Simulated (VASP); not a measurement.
Input of a VASP 6.6.1 run:

Contents of INCAR:

```
ALGO     = Normal         # electronic algorithm
EDIFF    = 1E-6           # SCF threshold, eV
ENCUT    = 500            # plane-wave cutoff, eV
GGA      = PE             # functional
GGA_COMPAT= F            
ISIF     = 2              # what is computed and relaxed
ISMEAR   = 0              # smearing method
LASPH    = T              # aspherical terms in the spheres
LCHARG   = F              # write CHGCAR
LREAL    = F              # projectors in reciprocal space
LWAVE    = F              # write WAVECAR
NBANDS   = 42             # bands
NELM     = 120            # most SCF steps
PREC     = Accurate       # precision mode
SIGMA    = 0.1            # smearing width, eV
```

The input KPOINTS:

```
k-points
0
Gamma
  3 3 4
```

File POSCAR:

```
GeSe3
1.0
    6.5461496926      0.0000000000      0.0000000000
   -3.2730748463      5.6691319307      0.0000000000
    0.0000000000      0.0000000000      5.2542951489
Ge Se
2 6
Direct
    0.3333333333      0.6666666667      0.2500000000
    0.6666666667      0.3333333333      0.7500000000
    0.8330000000      0.6660000000      0.2500000000
    0.1670000000      0.8330000000      0.7500000000
    0.3340000000      0.1670000000      0.2500000000
    0.1670000000      0.3340000000      0.7500000000
    0.8330000000      0.1670000000      0.2500000000
    0.6660000000      0.8330000000      0.7500000000
```

Potentials or basis: VASP PAW PBE potentials, release 64 (Ge_d, Se).

The run is started by

```sh
$ cat potpaw_PBE.64/Ge_d/POTCAR potpaw_PBE.64/Se/POTCAR > POTCAR
$ mpirun -np 1 vasp_std > vasp.out
```

(1) Estimate the pressure.

(2) Estimate the largest force.

(3) What does it give for the band gap on the k mesh?

Answers

(1) -7.4 GPa.

(2) 0.521 eV/Å.

(3) zero (bands 32 and 33 overlap by 1.35 eV).

Caveat: the k points lie up to 0.37 Å⁻¹ apart, too coarse for converged energies and pressures of a metal.

The PBE single point behind this (8 atoms in its input) took 98 s of wall time on one MPI rank of Intel Xeon 8481C. The host was shared, so the time is rough.
